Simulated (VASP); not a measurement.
Runs of VASP 6.6.1 on MnCrSe3. The structure is that of space group Pm-3m (No. 221), or close to it. The cells are those of the table. The cell was built from a structure type or drawn by symmetry, and may not be a known phase.

```tsv
task	cell	k mesh	gap on the mesh (eV)	pressure (GPa)	moment (μB)
single point	a = 4.846 Å, 5 atoms	4 × 4 × 4	none	0.2	7.38
single point	a = 4.546 Å, 5 atoms	4 × 4 × 4	none	16.2	(b)
relaxation of cell and atoms	relaxed from a = 4.546 Å, 5 atoms	4 × 4 × 4	-	0.0	5.02
single point	a = 4.845 Å, 5 atoms	8 × 8 × 8	none	0.0	(a)
```

Alike in all rows: level PBE; potentials or basis VASP PAW PBE potentials, release 64 (Mn_pv, Cr_pv, Se); spin collinear, ferromagnetic start; cutoff (eV) 500; smearing gaussian 0.1 eV.

Fill in the values left out.

(a) 7.52; (b) 6.95.

Caveats: only a ferromagnetic start was run, and an antiferromagnetic order may lie lower in energy; semilocal functionals often make such compounds metallic where correlation or magnetic order opens a gap, which also shifts bond lengths (at least some runs); the cell stands under pressure (at least some runs); the highest band is partly filled, so the run has too few bands (at least some runs).

A k mesh can miss the band edges, and the runs leave out spin-orbit coupling on Se.

A gap of «none» marks levels without a gap at the run's occupations.

Wall-clock times with 5 atoms in the input: PBE single point (3 runs), 2.1 to 8.7 min each; PBE cell relaxation, 15 min. They ran on one MPI rank of AMD EPYC 7R13. Launch command: `mpirun -np 1 vasp_std > vasp.out`. The times give a sense of scale, and aren't a controlled comparison. The hosts were shared, so the times are rough.
